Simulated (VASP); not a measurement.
# Ti3PbO7 (P2_1/m) in VASP: a series of runs

The runs below take Ti3PbO7 through single point, with PBEsol.

Everything below comes from runs of VASP 6.6.1. Logs are shortened: lines on timing, memory, paths and dates and some standing lists are left out, and cuts for length are marked.

## 1. The cell of the first run

The structure is monoclinic, space group P2_1/m (No. 11). The conventional cell has a = 6.251 Å, b = 3.732 Å, c = 10.094 Å, α = 90.00°, β = 97.61°, γ = 90.00°. Ti (site symmetry m) has 6 O at 1.79 to 2.03 Å within 2.4 Å. Ti (site symmetry m) has 6 O at 1.73 to 2.15 Å within 2.3 Å. Ti (site symmetry m) has 6 O at 1.77 to 2.07 Å within 2.4 Å. Within 3.0 Å of Pb (site symmetry m) lie 9 O at 2.28 to 2.98 Å. O (site symmetry m) has 3 Ti at 1.88 to 1.95 Å and 11 O at 2.56 to 3.10 Å and 1 Pb at 2.98 Å within 3.2 Å. Within 3.2 Å of O (site symmetry m) lie 3 Ti at 1.90 to 1.96 Å and 11 O at 2.55 to 3.10 Å and 1 Pb at 2.95 Å. O (site symmetry m) has 4 Ti at 1.91 to 2.15 Å and 11 O at 2.55 to 2.99 Å within 3.0 Å. Within 2.4 Å of O (site symmetry m) lie 1 Ti at 1.79 Å and 3 Pb at 2.28 to 2.39 Å.

## 2. Single point, PBEsol (10.61 Å³/atom)

Contents of INCAR:

```
SYSTEM = Ti3PbO7
PREC = Accurate
ENCUT = 520
EDIFF = 1E-6
ISMEAR = 0
SIGMA = 0.02
LREAL = Auto
LASPH = .True.
NELM = 60
ALGO = Normal
ISIF = 2
LWAVE = .False.
LCHARG = .False.
GGA = PS
NBANDS = 109
KPAR = 2
```

Contents of KPOINTS:

```
Automatic mesh
0
Gamma
  4 8 4
  0 0 0
```

Contents of POSCAR:

```
Ti3PbO7
1.0
    6.2504336123      0.0000000000      0.0325148593
    0.0000000000      3.7315878081      0.0000000000
   -1.3893189159      0.0000000000      9.9974366111
Ti Pb O
6 2 14
Direct
    0.5609545899      0.7500000000      0.9054027822
    0.4390454101      0.2500000000      0.0945972178
    0.6937542157      0.7500000000      0.5565342515
    0.3062457843      0.2500000000      0.4434657485
    0.2629232737      0.7500000000      0.6662810458
    0.7370767263      0.2500000000      0.3337189542
    0.0309295009      0.7500000000      0.1640792261
    0.9690704991      0.2500000000      0.8359207739
    0.4716465046      0.7500000000      0.0830951393
    0.5283534954      0.2500000000      0.9169048607
    0.7326428076      0.7500000000      0.3670807124
    0.2673571924      0.2500000000      0.6329192876
    0.3564120940      0.7500000000      0.4771182585
    0.6435879060      0.2500000000      0.5228817415
    0.8477857108      0.7500000000      0.9532934874
    0.1522142892      0.2500000000      0.0467065126
    0.9652628161      0.7500000000      0.6188957217
    0.0347371839      0.2500000000      0.3811042783
    0.5810074153      0.7500000000      0.7190142205
    0.4189925847      0.2500000000      0.2809857795
    0.2395543221      0.7500000000      0.8394808834
    0.7604456779      0.2500000000      0.1605191166
```

Potentials or basis: VASP PAW PBE potentials, release 64 (Ti_sv, Pb_d, O).

Started as:

```sh
$ cat potpaw_PBE.64/Ti_sv/POTCAR potpaw_PBE.64/Pb_d/POTCAR potpaw_PBE.64/O/POTCAR > POTCAR
$ mpirun -np 2 vasp_std > vasp.out
```

OUTCAR:

```text
SYSTEM = Ti3PbO7
   PREC = Accurate
   ENCUT = 520
   EDIFF = 1E-6
   ISMEAR = 0
   LREAL = Auto
   LASPH = .True.
   NELM = 60
   ISIF = 2
   GGA = PS

 ion  position               nearest neighbor table
   1  0.561  0.750  0.905-  15 1.79  10 1.88  10 1.88  19 1.90   9 1.95  21 2.03   2 2.85   2 2.85
                             5 2.85   8 3.31   8 3.31
   2  0.439  0.250  0.095-  16 1.79   9 1.88   9 1.88  20 1.90  10 1.95  22 2.03   1 2.85   1 2.85
                             6 2.85   7 3.31   7 3.31
   3  0.694  0.750  0.557-  17 1.73  19 1.87  14 1.91  14 1.91  11 1.96  13 2.15
   4  0.306  0.250  0.443-  18 1.73  20 1.87  13 1.91  13 1.91  12 1.96  14 2.15
   5  0.263  0.750  0.666-  21 1.77  17 1.86  12 1.90  12 1.90  19 1.99  13 2.07   1 2.85   8 3.26
                             8 3.26
   6  0.737  0.250  0.334-  22 1.77  18 1.86  11 1.90  11 1.90  20 1.99  14 2.07   2 2.85   7 3.26
                             7 3.26
   7  0.031  0.750  0.164-  15 2.28  16 2.39  16 2.39  22 2.51  22 2.51  18 2.88  18 2.88  11 2.95
                             9 2.98   6 3.26   6 3.26   2 3.31   2 3.31   8 3.78   8 3.78
   8  0.969  0.250  0.836-  16 2.28  15 2.39  15 2.39  21 2.51  21 2.51  17 2.88  17 2.88  12 2.95
                            10 2.98   5 3.26   5 3.26   1 3.31   1 3.31   7 3.78   7 3.78
   9  0.472  0.750  0.083-   2 1.88   2 1.88   1 1.95   7 2.98
  10  0.528  0.250  0.917-   1 1.88   1 1.88   2 1.95   8 2.98
  11  0.733  0.750  0.367-   6 1.90   6 1.90   3 1.96   7 2.95
  12  0.267  0.250  0.633-   5 1.90   5 1.90   4 1.96   8 2.95
  13  0.356  0.750  0.477-   4 1.91   4 1.91   5 2.07   3 2.15
  14  0.644  0.250  0.523-   3 1.91   3 1.91   6 2.07   4 2.15
  15  0.848  0.750  0.953-   1 1.79   7 2.28   8 2.39   8 2.39
  16  0.152  0.250  0.047-   2 1.79   8 2.28   7 2.39   7 2.39
  17  0.965  0.750  0.619-   3 1.73   5 1.86   8 2.88   8 2.88
  18  0.035  0.250  0.381-   4 1.73   6 1.86   7 2.88   7 2.88
  19  0.581  0.750  0.719-   3 1.87   1 1.90   5 1.99
  20  0.419  0.250  0.281-   4 1.87   2 1.90   6 1.99
  21  0.240  0.750  0.839-   5 1.77   1 2.03   8 2.51   8 2.51
  22  0.760  0.250  0.161-   6 1.77   2 2.03   7 2.51   7 2.51

  LATTYP: Found a simple monoclinic cell.
 ALAT       =     6.2505181831
 B/A-ratio  =     0.5970045521
 C/A-ratio  =     1.6148277294
 COS(beta)  =    -0.1324904795

  Lattice vectors:

 A1 = (   6.2504336123,   0.0000000000,   0.0325148593)
 A2 = (   0.0000000000,   3.7315878081,   0.0000000000)
 A3 = (  -1.3893189159,   0.0000000000,   9.9974366111)

Analysis of symmetry for initial positions (statically):
=====================================================================
 Subroutine PRICEL returns:
 Original cell was already a primitive cell.

 Routine SETGRP: Setting up the symmetry group for a
 simple monoclinic supercell.

 Subroutine GETGRP returns: Found  4 space group operations
 (whereof  2 operations were pure point group operations)
 out of a pool of  4 trial point group operations.

The static configuration has the point symmetry S_2 .
 The point group associated with its full space group is C_2h.

Analysis of symmetry for dynamics (positions and initial velocities):
=====================================================================
 Subroutine PRICEL returns:
 Original cell was already a primitive cell.

 Routine SETGRP: Setting up the symmetry group for a
 simple monoclinic supercell.

 Subroutine GETGRP returns: Found  4 space group operations
 (whereof  2 operations were pure point group operations)
 out of a pool of  4 trial point group operations.

The dynamic configuration has the point symmetry S_2 .
 The point group associated with its full space group is C_2h.

 Subroutine INISYM returns: Found  4 space group operations
 (whereof  2 operations are pure point group operations),
 and found     1 'primitive' translations

----------------------------------------------------------------------------------------

                                     Primitive cell

  volume of cell :     233.3492

  direct lattice vectors                    reciprocal lattice vectors
     6.250433612  0.000000000  0.032514859     0.159873326  0.000000000  0.022217199
     0.000000000  3.731587808  0.000000000     0.000000000  0.267982438  0.000000000
    -1.389318916  0.000000000  9.997436611    -0.000519959  0.000000000  0.099953383

  length of vectors
     6.250518183  3.731587808 10.093510085     0.161409678  0.267982438  0.099954735

  position of ions in fractional coordinates (direct lattice)
     0.560954590  0.750000000  0.905402782
[... 54 lines left out ...]

 Generating k-lattice:

  Cartesian coordinates                     Fractional coordinates (reciprocal lattice)
     0.039968332  0.000000000  0.005554300     0.250000000  0.000000000  0.000000000
     0.000000000  0.033497805  0.000000000     0.000000000  0.125000000  0.000000000
    -0.000129990  0.000000000  0.024988346     0.000000000  0.000000000  0.250000000

  Length of vectors
     0.040352420  0.033497805  0.024988684

  Shift w.r.t. Gamma in fractional coordinates (k-lattice)
     0.000000000  0.000000000  0.000000000

 Subroutine IBZKPT returns following result:
 ===========================================

 Found     50 irreducible k-points:

 Following reciprocal coordinates:
            Coordinates               Weight
  0.000000  0.000000  0.000000      1.000000
  0.250000  0.000000  0.000000      2.000000
  0.500000  0.000000  0.000000      1.000000
  0.000000  0.125000  0.000000      2.000000
  0.250000  0.125000  0.000000      4.000000
  0.500000  0.125000  0.000000      2.000000
[... 16 lines left out ...]
 -0.250000  0.125000  0.250000      4.000000
  0.000000  0.250000  0.250000      4.000000
 [... further k-points ...]
   k-points           NKPTS =     50   k-points in BZ     NKDIM =     50   number of bands    NBANDS=    109
   number of dos      NEDOS =    301   number of ions     NIONS =     22
   total plane-waves  NPLWV = 107520
   dimension x,y,z NGX =    48 NGY =   28 NGZ =   80
   dimension x,y,z NGXF=    96 NGYF=   56 NGZF=  160
   ions per type =               6   2  14
   NGX,Y,Z   is equivalent  to a cutoff of  12.77, 12.47, 13.18 a.u.
   NGXF,Y,Z  is equivalent  to a cutoff of  25.53, 24.95, 26.35 a.u.
 SYSTEM =  Ti3PbO7
   PREC   = accura    normal or accurate (medium, high low for compatibility)
   ISTART =      0    job   : 0-new  1-cont  2-samecut
   ICHARG =      2    charge: 1-file 2-atom 10-const
   ISPIN  =      1    spin polarized calculation?
   LNONCOLLINEAR =      F non collinear calculations
   LSORBIT =      F    spin-orbit coupling
   LASPH  =      T    aspherical Exc in radial PAW
   ENCUT  =  520.0 eV  38.22 Ry    6.18 a.u.  11.62  6.94 18.77*2*pi/ulx,y,z
   NELM   =     60;   NELMIN=  2; NELMDL= -5     # of ELM steps
   EDIFF  = 0.1E-05   stopping-criterion for ELM
   LREAL  =      T    real-space projection
   EDIFFG = 0.1E-04   stopping-criterion for IOM
   NSW    =      0    number of steps for IOM
   IBRION =     -1    ionic relax: 0-MD 1-quasi-New 2-CG
   NFREE  =      0    steps in history (QN), initial steepest desc. (CG)
   ISIF   =      2    stress and relaxation
   ISYM   =      2    0-nonsym 1-usesym 2-fastsym
   POTIM  = 0.5000    time-step for ionic-motion
   TEBEG  =    0.0;   TEEND  =   0.0 temperature during run
   PSTRESS=    0.0 pullay stress
   NELECT =     184.0000    total number of electrons
   NUPDOWN=      -1.0000    fix difference up-down
   EMIN   =  10.00;   EMAX   =-10.00  energy-range for DOS
   EFERMI =   0.00;   METHOD = LEGACY
   ISMEAR =     0;   SIGMA  =   0.02  broadening in eV -4-tet -1-fermi 0-gaus
   EFERMI_NEDOS =   21; number of points for ismear=-14 and -15
   IALGO  =     38    algorithm
   IMIX   =      4    mixing-type and parameters
     AMIX     =   0.40;   BMIX     =  1.00
     AMIX_MAG =   1.60;   BMIX_MAG =  1.00
  volume/ion in A,a.u.               =      10.61        71.58
  Fermi-wavevector in a.u.,A,eV,Ry     =   1.512442  2.858101 31.123057  2.287480
  Thomas-Fermi vector in A             =   2.622366
   LORBIT       =      0    0 simple, 1 ext, 2 COOP (PROOUT), +10 PAW based schemes
   GGA     = PS    functional components
   LHFCALC =     F    Hartree Fock is set to
   AEXX    =    0.0000 exact exchange contribution
   IVDW    =     0    specifies the selected vdW correction
   LEPSILON=     F    determine dielectric tensor
   LRPA    =     F    only Hartree local field effects (RPA)
 non-spin polarized calculation
 Gauss-broadening in eV      SIGMA  =   0.02
  energy-cutoff  :      520.00
  volume of cell :      233.35
 maximum number of plane-waves:      6332
 NGX is ok and might be reduce to    48

 number of electron     183.9999944 magnetization

 Free energy of the ion-electron system (eV)
  ---------------------------------------------------
  ext. energy  EPLUGINS =         0.00000000
  ---------------------------------------------------
  free energy    TOTEN  =      -190.05058856 eV

  energy without entropy =     -190.05058856  energy(sigma->0) =     -190.05058856

 E-fermi :   6.4003     XC(G=0): -12.0011

 val. band max:        6.2691875456   @ k =   0.5000   0.5000   0.0000
 cond. band min:       8.1291167756   @ k =   0.0000   0.0000   0.5000
 fundamental gap:      1.8599292300
 Fermi energy:         6.4002917330

 k-point     1 :       0.0000    0.0000    0.0000
  band No.  band energies     occupation
      1     -50.3374      2.00000
      2     -50.3133      2.00000
      3     -50.1369      2.00000
      4     -50.1368      2.00000
      5     -50.0901      2.00000
      6     -50.0271      2.00000
[... 2557 lines left out ...]
    103       9.7094      0.00000
    104       9.7210      0.00000

 [... further k-points ...]

 [bands above 104 left out]

------------------------ aborting loop because EDIFF is reached ----------------------------------------

  FORCE on cell =-STRESS in cart. coord.  units (eV):
  Direction    XX          YY          ZZ          XY          YZ          ZX
  --------------------------------------------------------------------------------------
  -------------------------------------------------------------------------------------
  Total       33.9823336     33.7703301     33.8208554      0.0000000      0.0000000      0.0754291
  in kB      233.3229547    231.8673367    232.2142438      0.0000000      0.0000000      0.5178970
  external PRESSURE =     232.4681784 kB  Pullay stress =       0.0000000 kB

 VOLUME and BASIS-vectors are now :
 -----------------------------------------------------------------------------
  energy-cutoff  :      520.00
  volume of cell :      233.35
      direct lattice vectors                 reciprocal lattice vectors
     6.250433612  0.000000000  0.032514859     0.159873326  0.000000000  0.022217199
     0.000000000  3.731587808  0.000000000     0.000000000  0.267982438  0.000000000
    -1.389318916  0.000000000  9.997436611    -0.000519959  0.000000000  0.099953383

 POSITION                                       TOTAL-FORCE (eV/Angst)
 -----------------------------------------------------------------------------------
      2.24832      2.79869      9.06995        -0.035148      0.000000     -0.026808
      2.61280      0.93290      0.96001         0.035148      0.000000      0.026808
      3.56306      2.79869      5.58647        -0.085903      0.000000     -0.018065
      1.29805      0.93290      4.44348         0.085903      0.000000      0.018065
      0.71771      2.79869      6.66965         0.023957      0.000000     -0.064388
      4.14341      0.93290      3.36030        -0.023957      0.000000      0.064388
[... 14 lines left out ...]
      0.33101      2.79869      8.40045        -0.045955      0.000000      0.092910
      4.53010      0.93290      1.62951         0.045955      0.000000     -0.092910
 -----------------------------------------------------------------------------------
    total drift:                                0.000000      0.000000      0.000000

  FREE ENERGIE OF THE ION-ELECTRON SYSTEM (eV)
  ---------------------------------------------------
  free  energy   TOTEN  =      -190.0505885597 eV

  energy  without entropy=     -190.0505885597  energy(sigma->0) =     -190.05058856
```

It took 15 min on 2 MPI ranks of Intel Xeon 6975P-C (Granite Rapids), shared host; peak memory 0.8 GiB.

Results:

- Free energy: -190.0506 eV
- Pressure: 23.2 GPa
- Largest force: 0.104 eV/Å
- Band gap on the k mesh: 1.86 eV (least direct gap 2.07 eV)

Forces on the atoms (eV/Å):
```
Ti  -0.035  0.000 -0.027
Ti   0.035  0.000  0.027
Ti  -0.086  0.000 -0.018
Ti   0.086  0.000  0.018
Ti   0.024  0.000 -0.064
Ti  -0.024  0.000  0.064
Pb   0.005  0.000  0.029
Pb  -0.005  0.000 -0.029
O   -0.009  0.000  0.039
O    0.009  0.000 -0.039
O    0.008  0.000 -0.026
O   -0.008  0.000  0.026
O    0.004  0.000 -0.017
O   -0.004  0.000  0.017
O    0.077  0.000  0.027
O   -0.077  0.000 -0.027
O    0.065  0.000  0.029
O   -0.065  0.000 -0.029
O    0.014  0.000  0.014
O   -0.014  0.000 -0.014
O   -0.046  0.000  0.093
O    0.046  0.000 -0.093
```

Stress tensor (GPa, compression positive):
```
23.33  0.00  0.05
 0.00 23.19  0.00
 0.05  0.00 23.22
```

Caveat: the cell stands under pressure; the PAW data sets were made with another functional, which shifts forces and pressure a little; spin-orbit coupling is left out, which moves the levels of the heavy elements. A k mesh can miss the band edges.

## 3. Single point, PBEsol (10.97 Å³/atom)

This run uses another cell than the first one, of 10.97 Å³/atom.

Contents of INCAR:

```
SYSTEM = Ti3PbO7
PREC = Accurate
ENCUT = 520
EDIFF = 1E-6
ISMEAR = 0
SIGMA = 0.02
LREAL = Auto
LASPH = .TRUE.
NELM = 80
ALGO = Normal
ISIF = 2
LWAVE = .FALSE.
LCHARG = .FALSE.
GGA = PS
NBANDS = 109
KPAR = 2
```

Contents of KPOINTS:

```
regular mesh
0
G
  4 8 4
  0 0 0
```

Contents of POSCAR:

```
Ti3PbO7
1.0
    6.3397295199      0.0000000000      0.0243928720
    0.0000000000      3.7463371508      0.0000000000
   -1.4229745790      0.0000000000     10.1543784439
Ti Pb O
6 2 14
Direct
    0.5570416885      0.7500000000      0.9031815604
    0.4429583115      0.2500000000      0.0968184396
    0.6926223570      0.7500000000      0.5591581183
    0.3073776430      0.2500000000      0.4408418817
    0.2589180766      0.7500000000      0.6631293199
    0.7410819234      0.2500000000      0.3368706801
    0.0254647301      0.7500000000      0.1600427179
    0.9745352699      0.2500000000      0.8399572821
    0.4716509321      0.7500000000      0.0803650948
    0.5283490679      0.2500000000      0.9196349052
    0.7371998853      0.7500000000      0.3720495514
    0.2628001147      0.2500000000      0.6279504486
    0.3570533875      0.7500000000      0.4776337734
    0.6429466125      0.2500000000      0.5223662266
    0.8429385011      0.7500000000      0.9510761998
    0.1570614989      0.2500000000      0.0489238002
    0.9612216070      0.7500000000      0.6230840461
    0.0387783930      0.2500000000      0.3769159539
    0.5755015038      0.7500000000      0.7178919449
    0.4244984962      0.2500000000      0.2821080551
    0.2419212490      0.7500000000      0.8354541198
    0.7580787510      0.2500000000      0.1645458802
```

Potentials or basis: VASP PAW PBE potentials, release 64 (Ti_sv, Pb_d, O).

Started as:

```sh
$ cat potpaw_PBE.64/Ti_sv/POTCAR potpaw_PBE.64/Pb_d/POTCAR potpaw_PBE.64/O/POTCAR > POTCAR
$ mpirun -np 2 vasp_std > vasp.out
```

Wall time 16 min (2 MPI ranks of Intel Xeon 6975P-C (Granite Rapids), shared host); peak memory 0.82 GiB.

The run converged. Its results:

```
Free energy            : -191.0294 eV
Pressure               : 16.4 GPa
Largest force          : 0.097 eV/Å
Band gap on the k mesh : 1.91 eV (least direct gap 2.18 eV)
```

Forces on the atoms (eV/Å):
```
Ti  -0.029  0.000 -0.035
Ti   0.029  0.000  0.035
Ti  -0.073  0.000 -0.018
Ti   0.073  0.000  0.018
Ti   0.030  0.000 -0.071
Ti  -0.030  0.000  0.071
Pb  -0.002  0.000  0.022
Pb   0.002  0.000 -0.022
O   -0.002  0.000  0.029
O    0.002  0.000 -0.029
O    0.008  0.000 -0.026
O   -0.008  0.000  0.026
O    0.007  0.000 -0.009
O   -0.007  0.000  0.009
O    0.059  0.000  0.016
O   -0.059  0.000 -0.016
O    0.069  0.000  0.033
O   -0.069  0.000 -0.033
O    0.012  0.000  0.020
O   -0.012  0.000 -0.020
O   -0.042  0.000  0.087
O    0.042  0.000 -0.087
```

Stress tensor (GPa, compression positive):
```
16.46  0.00  0.08
 0.00 16.35  0.00
 0.08  0.00 16.40
```

Levels at points of the mesh, in eV from the valence-band top:
| k point | band 88 | band 89 | band 90 | band 91 | band 92 | band 93 | band 94 | band 95 | band 96 | band 97 |
| --- | --- | --- | --- | --- | --- | --- | --- | --- | --- | --- |
| (0.00, 0.00, 0.00) | -1.54 | -1.40 | -1.21 | -1.14 | -0.27 | 1.91 | 1.95 | 2.32 | 2.39 | 2.51 |
| (0.50, 0.00, 0.00) | -1.41 | -1.24 | -1.15 | -0.46 | -0.36 | 1.95 | 2.15 | 2.18 | 2.26 | 2.51 |
| (0.00, 0.50, 0.00) | -1.39 | -1.23 | -1.23 | -0.28 | -0.28 | 2.24 | 2.24 | 2.93 | 2.93 | 3.16 |
| (0.50, 0.50, 0.00) | -1.64 | -1.13 | -1.13 | 0.00 | 0.00 | 2.51 | 2.51 | 2.94 | 2.94 | 3.13 |
| (0.00, 0.00, 0.50) | -1.53 | -1.51 | -1.17 | -1.07 | -0.27 | 1.92 | 1.98 | 2.22 | 2.44 | 2.48 |
| (0.50, 0.00, 0.50) | -1.43 | -1.39 | -1.30 | -0.46 | -0.36 | 2.02 | 2.02 | 2.21 | 2.27 | 2.58 |
| (0.00, 0.50, 0.50) | -1.36 | -1.21 | -1.21 | -0.28 | -0.28 | 2.18 | 2.18 | 2.94 | 2.94 | 3.21 |
| (0.50, 0.50, 0.50) | -1.44 | -1.14 | -1.14 | 0.00 | 0.00 | 2.53 | 2.53 | 2.87 | 2.87 | 3.06 |

Caveat: the cell stands under pressure; the PAW data sets were made with another functional, which shifts forces and pressure a little; spin-orbit coupling is left out, which moves the levels of the heavy elements.
